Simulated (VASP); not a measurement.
# MnO2 (P4_2/mnm) in VASP: notebook, part 2 of 2

VASP 6.6.1. Earlier steps stand in the parts before.

## Step 3: Single point, PBEsol+U, collinear spin, ferromagnetic start

This run uses another cell than the first one, of 9.53 Å³/atom.

INCAR reads:

```
SYSTEM = MnO2
  PREC = Accurate
  ENCUT = 520
  EDIFF = 1E-7
  ISMEAR = -1
  SIGMA = 0.05
  LREAL = .FALSE.
  LASPH = .TRUE.
  NELM = 150
  ALGO = Normal
  ISIF = 2
  LWAVE = .FALSE.
  LCHARG = .FALSE.
  ISPIN = 2
  MAGMOM = 4 4 0 0 0 0
  LORBIT = 11
  LMAXMIX = 4
  LDAU = .TRUE.
  LDAUTYPE = 2
  LDAUL = 2 -1
  LDAUU = 5 0
  LDAUJ = 0 0
  LDAUPRINT = 1
  GGA = PS
  NBANDS = 38
```

KPOINTS reads:

```
Automatic mesh
0
G
  6 6 9
  0 0 0
```

POSCAR reads:

```
MnO2
1.0
    4.4116261395      0.0000000000      0.0000000000
    0.0000000000      4.4116261395      0.0000000000
    0.0000000000      0.0000000000      2.9365498577
Mn O
2 4
Direct
    0.5000000000      0.5000000000      0.5000000000
    0.0000000000      0.0000000000      0.0000000000
    0.8058604304      0.1941395696      0.5000000000
    0.6941395696      0.6941395696      0.0000000000
    0.1941395696      0.8058604304      0.5000000000
    0.3058604304      0.3058604304      0.0000000000
```

Potentials or basis: VASP PAW PBE potentials, release 64 (Mn_pv, O).

Started as:

```console
$ cat potpaw_PBE.64/Mn_pv/POTCAR potpaw_PBE.64/O/POTCAR > POTCAR
$ mpirun -np 1 vasp_std > vasp.out
```

OUTCAR:

```text
SYSTEM = MnO2
   PREC = Accurate
   ENCUT = 520
   EDIFF = 1E-7
   ISMEAR = -1
   LREAL = .FALSE.
   LASPH = .TRUE.
   NELM = 150
   ISIF = 2
   ISPIN = 2
   LORBIT = 11
   GGA = PS

 ion  position               nearest neighbor table
   1  0.500  0.500  0.500-   4 1.90   6 1.90   4 1.90   6 1.90   5 1.91   3 1.91
   2  0.000  0.000  0.000-   3 1.90   5 1.90   3 1.90   5 1.90   4 1.91   6 1.91
   3  0.806  0.194  0.500-   2 1.90   2 1.90   1 1.91
   4  0.694  0.694  0.000-   1 1.90   1 1.90   2 1.91
   5  0.194  0.806  0.500-   2 1.90   2 1.90   1 1.91
   6  0.306  0.306  0.000-   1 1.90   1 1.90   2 1.91

  LATTYP: Found a simple tetragonal cell.
 ALAT       =     4.4116261395
 C/A-ratio  =     0.6656388744

  Lattice vectors:

 A1 = (   4.4116261395,   0.0000000000,   0.0000000000)
 A2 = (   0.0000000000,   4.4116261395,   0.0000000000)
 A3 = (   0.0000000000,   0.0000000000,   2.9365498577)

Analysis of symmetry for initial positions (statically):
=====================================================================
 Subroutine PRICEL returns:
 Original cell was already a primitive cell.

 Routine SETGRP: Setting up the symmetry group for a
 simple tetragonal supercell.

 Subroutine GETGRP returns: Found 16 space group operations
 (whereof  8 operations were pure point group operations)
 out of a pool of 16 trial point group operations.

The static configuration has the point symmetry D_2h.
 The point group associated with its full space group is D_4h.

Analysis of symmetry for dynamics (positions and initial velocities):
=====================================================================
 Subroutine PRICEL returns:
 Original cell was already a primitive cell.

 Routine SETGRP: Setting up the symmetry group for a
 simple tetragonal supercell.

 Subroutine GETGRP returns: Found 16 space group operations
 (whereof  8 operations were pure point group operations)
 out of a pool of 16 trial point group operations.

[... 238 lines left out ...]
  free energy    TOTEN  =       -43.48673499 eV

  energy without entropy =      -43.47680414  energy(sigma->0) =      -43.48176956

 E-fermi :   4.5038     XC(G=0): -12.1458

 val. band max:        4.4951481437   @ k =   0.1667   0.1667   0.4444
 cond. band min:       4.5195718049   @ k =   0.1667   0.1667   0.0000
 fundamental gap:      0.0244236612
 Fermi energy:         4.5037558291

 spin component 1

 k-point     1 :       0.0000    0.0000    0.0000
  band No.  band energies     occupation
      1     -46.1051      1.00000
      2     -46.0979      1.00000
      3     -46.0733      1.00000
      4     -46.0733      1.00000
      5     -46.0270      1.00000
      6     -46.0270      1.00000
[... 1913 lines left out ...]
     36      18.9873      0.00000
     37      20.7643      0.00000

 [... further k-points ...]

 [bands above 37 left out]

------------------------ aborting loop because EDIFF is reached ----------------------------------------

  FORCE on cell =-STRESS in cart. coord.  units (eV):
  Direction    XX          YY          ZZ          XY          YZ          ZX
  --------------------------------------------------------------------------------------
  -------------------------------------------------------------------------------------
  Total        0.0139836      0.0139836     -0.3793311      0.0000000      0.0000000      0.0000000
  in kB        0.3920084      0.3920084    -10.6339407      0.0000000      0.0000000      0.0000000
  external PRESSURE =      -3.2833079 kB  Pullay stress =       0.0000000 kB

 VOLUME and BASIS-vectors are now :
 -----------------------------------------------------------------------------
  energy-cutoff  :      520.00
  volume of cell :       57.15
      direct lattice vectors                 reciprocal lattice vectors
     4.411626140  0.000000000  0.000000000     0.226673786  0.000000000  0.000000000
     0.000000000  4.411626140  0.000000000     0.000000000  0.226673786  0.000000000
     0.000000000  0.000000000  2.936549858     0.000000000  0.000000000  0.340535679

 POSITION                                       TOTAL-FORCE (eV/Angst)
 -----------------------------------------------------------------------------------
      2.20581      2.20581      1.46827        -0.000000      0.000000      0.000000
      0.00000      0.00000      0.00000        -0.000000      0.000000      0.000000
      3.55515      0.85647      1.46827        -0.001604      0.001604     -0.000000
      3.06228      3.06228      0.00000         0.001604      0.001604     -0.000000
      0.85647      3.55515      1.46827         0.001604     -0.001604      0.000000
      1.34934      1.34934      0.00000        -0.001604     -0.001604      0.000000
 -----------------------------------------------------------------------------------
    total drift:                               -0.000000      0.000000      0.000000

  FREE ENERGIE OF THE ION-ELECTRON SYSTEM (eV)
  ---------------------------------------------------
  free  energy   TOTEN  =       -43.4867349871 eV

  energy  without entropy=      -43.4768041384  energy(sigma->0) =      -43.48176956

 total charge

# of ion       s       p       d       tot
------------------------------------------
    1        0.353   6.459   4.805  11.617
    2        0.353   6.459   4.805  11.617
    3        1.564   3.447   0.000   5.011
    4        1.564   3.447   0.000   5.011
    5        1.564   3.447   0.000   5.011
    6        1.564   3.447   0.000   5.011
--------------------------------------------------
tot          6.961  26.708   9.609  43.279

 magnetization (x)

# of ion       s       p       d       tot
------------------------------------------
    1        0.020   0.031   3.186   3.237
    2        0.020   0.031   3.186   3.237
    3       -0.003  -0.120   0.000  -0.122
    4       -0.003  -0.120   0.000  -0.122
    5       -0.003  -0.120   0.000  -0.122
    6       -0.003  -0.120   0.000  -0.122
--------------------------------------------------
tot          0.029  -0.418   6.371   5.983
```

OSZICAR:

```text
N       E                     dE             d eps       ncg     rms          rms(c)
DAV:   1     0.625612837173E+03    0.62561E+03   -0.27512E+04  7792   0.159E+03
DAV:   2     0.270797378414E+00   -0.62534E+03   -0.57211E+03  7990   0.471E+02
DAV:   3    -0.556026617265E+02   -0.55873E+02   -0.54995E+02  8482   0.152E+02
[... 11 lines left out ...]
DAV:  15    -0.434867566307E+02   -0.95467E-04   -0.19686E-04  8260   0.866E-02    0.851E-02
DAV:  16    -0.434867335465E+02    0.23084E-04   -0.10662E-04  8326   0.111E-01    0.160E-02
DAV:  17    -0.434867350080E+02   -0.14615E-05   -0.45682E-06  8218   0.143E-02    0.659E-03
DAV:  18    -0.434867348448E+02    0.16316E-06   -0.68861E-07  8338   0.712E-03    0.406E-03
DAV:  19    -0.434867349463E+02   -0.10153E-06   -0.17793E-07  4456   0.388E-03    0.883E-04
DAV:  20    -0.434867349871E+02   -0.40757E-07   -0.52075E-08  4064   0.174E-03
   1 F= -.43486735E+02 E0= -.43481770E+02  d E =-.993085E-02  mag=     6.0716
```

It took 91 s on 1 thread of Intel Xeon 6975P-C (Granite Rapids), shared host; peak memory 0.3 GiB.

Results:

* Free energy: -43.4867 eV
* Pressure: -0.3 GPa
* Net moment: 6.07 μB per cell
* Site moments: Mn +3.24; O -0.12 μB
* Valence electrons inside the program's atomic spheres: Mn 11.62; O 5.01

Forces in eV/Å, atoms in the order of the input:
```
Mn   0.000  0.000  0.000
Mn   0.000  0.000  0.000
O   -0.002  0.002  0.000
O    0.002  0.002  0.000
O    0.002 -0.002  0.000
O   -0.002 -0.002  0.000
```

Eigenvalues of the final occupation matrices:
```
    site  spin  trace               eigenvalues
site 1 d     1   4.01  0.56 0.56 0.96 0.97 0.97
site 1 d     2   0.82  0.06 0.09 0.09 0.28 0.30
site 2 d     1   4.01  0.56 0.56 0.96 0.97 0.97
site 2 d     2   0.82  0.06 0.09 0.09 0.28 0.30
```

Caveat: the PAW data sets were made with another functional, which shifts forces and pressure a little; the run started ferromagnetic, and an antiferromagnetic order may lie lower in energy.

## Step 4: Single point, PBEsol+U, collinear spin, ferromagnetic start

This run uses another cell than the first one, of 9.80 Å³/atom.

INCAR reads:

```
SYSTEM = MnO2
ALGO = Normal ; EDIFF = 1E-6
ENCUT = 520 ; GGA = PS
ISIF = 2 ; ISMEAR = -1
ISPIN = 2 ; LASPH = .TRUE.
LCHARG = .FALSE. ; LDAU = .TRUE.
LDAUJ = 0 0 ; LDAUL = 2 -1
LDAUPRINT = 1 ; LDAUTYPE = 2
LDAUU = 6 0 ; LMAXMIX = 4
LORBIT = 11 ; LREAL = .FALSE.
LWAVE = .FALSE. ; MAGMOM = 4 4 0 0 0 0
NBANDS = 38 ; NELM = 150
PREC = Accurate ; SIGMA = 0.05
```

KPOINTS reads:

```
k-points
0
G
  6 6 9
  0 0 0
```

POSCAR reads:

```
MnO2
1.0
    4.4389226197      0.0000000000      0.0000000000
    0.0000000000      4.4389226197      0.0000000000
    0.0000000000      0.0000000000      2.9845400461
Mn O
2 4
Direct
    0.5000000000      0.5000000000      0.5000000000
    0.0000000000      0.0000000000      0.0000000000
    0.8059221927      0.1940778073      0.5000000000
    0.6940778073      0.6940778073      0.0000000000
    0.1940778073      0.8059221927      0.5000000000
    0.3059221927      0.3059221927      0.0000000000
```

Started as:

```console
$ cat potpaw_PBE.64/Mn_pv/POTCAR potpaw_PBE.64/O/POTCAR > POTCAR
$ mpirun -np 1 vasp_std > vasp.out
```

Run time: 83 s. Hardware: 1 thread of Intel Xeon 6975P-C (Granite Rapids), shared host; peak memory 0.3 GiB.

The run converged. Its results:

```yaml
Free_energy: -42.2967 eV
Pressure: -1.7 GPa
Largest_force: 0.030 eV/Å
Net_moment: 6.05 μB per cell
Site_moments: Mn +3.48; O -0.24 μB
Valence_electrons_inside_the_program's_atomic_spheres: Mn 11.55; O 4.99
```

Forces on the atoms (eV/Å):
```
Mn   0.000  0.000  0.000
Mn   0.000  0.000  0.000
O    0.021 -0.021  0.000
O   -0.021 -0.021  0.000
O   -0.021  0.021  0.000
O    0.021  0.021  0.000
```

Stress tensor (GPa, compression positive):
```
-1.10  0.00  0.00
 0.00 -1.10  0.00
 0.00  0.00 -2.86
```

Levels at points of the mesh, in eV from the Fermi level:
Spin up:
| k point | band 24 | band 25 | band 26 | band 27 | band 28 | band 29 | band 30 | band 31 | band 32 | band 33 |
| --- | --- | --- | --- | --- | --- | --- | --- | --- | --- | --- |
| (0.00, 0.00, 0.00) | -1.27 | -0.84 | -0.78 | -0.12 | -0.12 | 0.38 | 2.49 | 2.49 | 3.07 | 7.57 |
| (0.50, 0.00, 0.00) | -1.42 | -1.41 | -1.41 | -0.47 | -0.47 | 2.14 | 2.14 | 2.33 | 2.33 | 10.00 |
| (0.50, 0.50, 0.00) | -1.74 | -1.06 | -1.06 | 0.01 | 0.01 | 0.97 | 0.97 | 2.44 | 2.44 | 11.40 |
Spin down:
```
           k point  band 19  band 20  band 21  band 22  band 23  band 24  band 25  band 26
(0.00, 0.00, 0.00)    -1.26    -0.48    -0.48     0.16     3.25     3.26     3.59     3.59
(0.50, 0.00, 0.00)    -2.24    -2.24    -0.66    -0.66     3.75     3.75     4.17     4.17
(0.50, 0.50, 0.00)    -1.61    -1.61    -1.41    -1.41     3.17     3.17     3.60     3.60
```

Eigenvalues of the final occupation matrices:
| site | spin | trace | eigenvalues |
| --- | --- | --- | --- |
| site 1 d | 1 | 4.12 | 0.61 0.63 0.96 0.97 0.97 |
| site 1 d | 2 | 0.69 | 0.04 0.07 0.07 0.25 0.26 |
| site 2 d | 1 | 4.12 | 0.61 0.63 0.96 0.97 0.97 |
| site 2 d | 2 | 0.69 | 0.04 0.07 0.07 0.25 0.26 |

Caveat: the PAW data sets were made with another functional, which shifts forces and pressure a little; the run started ferromagnetic, and an antiferromagnetic order may lie lower in energy. The state reached can hang on the start; a lower one may exist.

## Step 5: Single point, PBEsol+U, collinear spin, ferromagnetic start

This run uses another cell than the first one, of 9.27 Å³/atom.

INCAR reads:

```
SYSTEM = MnO2
ALGO     = Normal         ! electronic algorithm
EDIFF    = 1E-6           ! SCF threshold, eV
ENCUT    = 520            ! plane-wave cutoff, eV
GGA      = PS             ! functional
ISIF     = 2              ! what is computed and relaxed
ISMEAR   = -1             ! smearing method
ISPIN    = 2              ! spin polarisation
LASPH    = .True.         ! aspherical terms in the spheres
LCHARG   = .False.        ! write CHGCAR
LDAU     = .True.         ! DFT+U
LDAUJ    = 0 0          
LDAUL    = 2 -1           ! shell
LDAUPRINT= 1            
LDAUTYPE = 2            
LDAUU    = 3 0            ! U, eV
LMAXMIX  = 4              ! l up to which the mixer works
LORBIT   = 11             ! projections on sites
LREAL    = .False.        ! projectors in reciprocal space
LWAVE    = .False.        ! write WAVECAR
MAGMOM   = 4 4 0 0 0 0    ! initial moments
NBANDS   = 38             ! bands
NELM     = 150            ! most SCF steps
PREC     = Accurate       ! precision mode
SIGMA    = 0.05           ! smearing width, eV
```

KPOINTS reads:

```
k-points
0
Gamma
  6 6 9
  0 0 0
```

POSCAR reads:

```
MnO2
1.0
    4.3903722797      0.0000000000      0.0000000000
    0.0000000000      4.3903722797      0.0000000000
    0.0000000000      0.0000000000      2.8858452578
Mn O
2 4
Direct
    0.5000000000      0.5000000000      0.5000000000
    0.0000000000      0.0000000000      0.0000000000
    0.8055167796      0.1944832204      0.5000000000
    0.6944832204      0.6944832204      0.0000000000
    0.1944832204      0.8055167796      0.5000000000
    0.3055167796      0.3055167796      0.0000000000
```

Started as:

```console
$ cat potpaw_PBE.64/Mn_pv/POTCAR potpaw_PBE.64/O/POTCAR > POTCAR
$ mpirun -np 1 vasp_std > vasp.out
```

Run time: 1.7 min. Hardware: 1 thread of Intel Xeon 6975P-C (Granite Rapids), shared host; peak memory 0.29 GiB.

The run converged. Its results:

```yaml
Free_energy: -46.0725 eV
Pressure: 1.1 GPa
Largest_force: 0.035 eV/Å
Band_gap_on_the_k_mesh: zero (filled and empty bands overlap)
Net_moment: 6.01 μB per cell
Site_moments: Mn +2.94; O -0.01 μB
Valence_electrons_inside_the_program's_atomic_spheres: Mn 11.70; O 5.02
```

Forces on the atoms (eV/Å):
```
Mn   0.000  0.000  0.000
Mn   0.000  0.000  0.000
O   -0.024  0.024  0.000
O    0.024  0.024  0.000
O    0.024 -0.024  0.000
O   -0.024 -0.024  0.000
```

Levels at points of the mesh, in eV from the Fermi level:
Spin up:
| k point | band 25 | band 26 | band 27 | band 28 | band 29 | band 30 | band 31 | band 32 |
| --- | --- | --- | --- | --- | --- | --- | --- | --- |
| (0.00, 0.00, 0.00) | -0.85 | -0.72 | -0.72 | -0.28 | -0.15 | 2.86 | 2.86 | 3.46 |
| (0.50, 0.00, 0.00) | -1.53 | -1.53 | -0.86 | -0.86 | 2.33 | 2.33 | 2.66 | 2.66 |
| (0.50, 0.50, 0.00) | -1.67 | -1.67 | -0.15 | -0.15 | 1.42 | 1.42 | 2.82 | 2.82 |
Spin down:
```csv
k point,band 18,band 19,band 20,band 21,band 22,band 23,band 24,band 25,band 26,band 27
"(0.00, 0.00, 0.00)",-3.21,-1.38,-0.62,-0.62,0.05,1.30,1.52,1.70,1.70,1.88
"(0.50, 0.00, 0.00)",-3.53,-2.53,-2.53,-0.86,-0.86,1.96,1.96,2.31,2.31,2.92
"(0.50, 0.50, 0.00)",-2.28,-2.27,-2.27,-1.62,-1.62,1.29,1.29,1.71,1.71,3.25
```

Eigenvalues of the final occupation matrices:
```tsv
site	spin	trace	eigenvalues
site 1 d	1	3.89	0.50 0.51 0.95 0.96 0.97
site 1 d	2	0.99	0.08 0.12 0.13 0.32 0.35
site 2 d	1	3.89	0.50 0.51 0.95 0.96 0.97
site 2 d	2	0.99	0.08 0.12 0.13 0.32 0.35
```

Caveat: the PAW data sets were made with another functional, which shifts forces and pressure a little; the run started ferromagnetic, and an antiferromagnetic order may lie lower in energy. The state reached can hang on the start; a lower one may exist.

## Step 6: Overview

| U | cell | gap on the mesh (eV) | pressure (GPa) | moment (μB) | largest force (eV/Å) |
| --- | --- | --- | --- | --- | --- |
| Mn d U = 8.0 eV | a = 4.520, b = 4.520, c = 3.096 Å, 6 atoms, atomic positions A | none | -2.6 | 6.00 | 0.02 |
| Mn d U = 5.0 eV | a = 4.412, b = 4.412, c = 2.937 Å, 6 atoms, atomic positions A | none | -0.3 | 6.07 | - |
| Mn d U = 6.0 eV | a = 4.439, b = 4.439, c = 2.985 Å, 6 atoms, atomic positions B | none | -1.7 | 6.05 | 0.03 |
| Mn d U = 3.0 eV | a = 4.390, b = 4.390, c = 2.886 Å, 6 atoms, atomic positions C | none | 1.1 | 6.01 | 0.03 |

Alike in all rows: task single point; level PBEsol+U; potentials or basis VASP PAW PBE potentials, release 64 (Mn_pv, O); spin collinear, ferromagnetic start; k mesh 6 × 6 × 9; cutoff (eV) 520; smearing fermi-dirac 0.05 eV.

Caveats: the PAW data sets were made with another functional, which shifts forces and pressure a little; the run started ferromagnetic, and an antiferromagnetic order may lie lower in energy.

Absolute energies hang on the potentials; compare differences alone.

The gap in the log of VASP goes by the Fermi energy; the results here count the filled bands.